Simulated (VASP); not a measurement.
Set up this calculation in VASP 6.6.1, as the native input.

* Task: single point
* Functional: PBE
* Potentials or basis: VASP PAW PBE potentials, release 64 (Co, Si)
* Cutoff: 520 eV
* k mesh: 8 × 8 × 8
* Occupations: gaussian, width 0.05 eV
* Spin: no spin polarisation
* Dipole correction: no
* Further INCAR settings: ALGO = Normal; EDIFF = 1e-06; NBANDS = 36

The structure of CoSi lies in POSCAR:

```
CoSi
1.0
    4.4010485817      0.0000000000      0.0000000000
    0.0000000000      4.4010485817      0.0000000000
    0.0000000000      0.0000000000      4.4010485817
Co Si
4 4
Direct
    0.1457755797      0.1457755797      0.1457755797
    0.3542244203      0.8542244203      0.6457755797
    0.6457755797      0.3542244203      0.8542244203
    0.8542244203      0.6457755797      0.3542244203
    0.8434249732      0.8434249732      0.8434249732
    0.6565750268      0.1565750268      0.3434249732
    0.3434249732      0.6565750268      0.1565750268
    0.1565750268      0.3434249732      0.6565750268
```

One way to write it, as run:

INCAR

```
PREC = Accurate ; ENCUT = 520
EDIFF = 1E-6 ; ISMEAR = 0
SIGMA = 0.05 ; LREAL = F
LASPH = T ; NELM = 80
ALGO = Normal ; ISIF = 2
LWAVE = F ; LCHARG = F
GGA = PE ; NBANDS = 36
```

KPOINTS

```
Automatic mesh
0
Gamma
  8 8 8
```

Potentials or basis: VASP PAW PBE potentials, release 64 (Co, Si).

Launch:

```sh
$ cat potpaw_PBE.64/Co/POTCAR potpaw_PBE.64/Si/POTCAR > POTCAR
$ mpirun -np 1 vasp_std > vasp.out
```

It gave:

| Property | Result |
| --- | --- |
| Pressure | 4.5 GPa |
| Largest force | 0.006 eV/Å |
| Band gap on the k mesh | zero (bands 26 and 27 overlap by 0.22 eV) |

Caveat: the cell stands under pressure; the run has no spin polarisation.

Wall time 2.1 min on 1 thread of Intel(R) Xeon(R) Platinum 8259CL CPU @ 2.50GHz (Skylake/Cascade Lake) (shared host), peak memory 0.26 GiB.
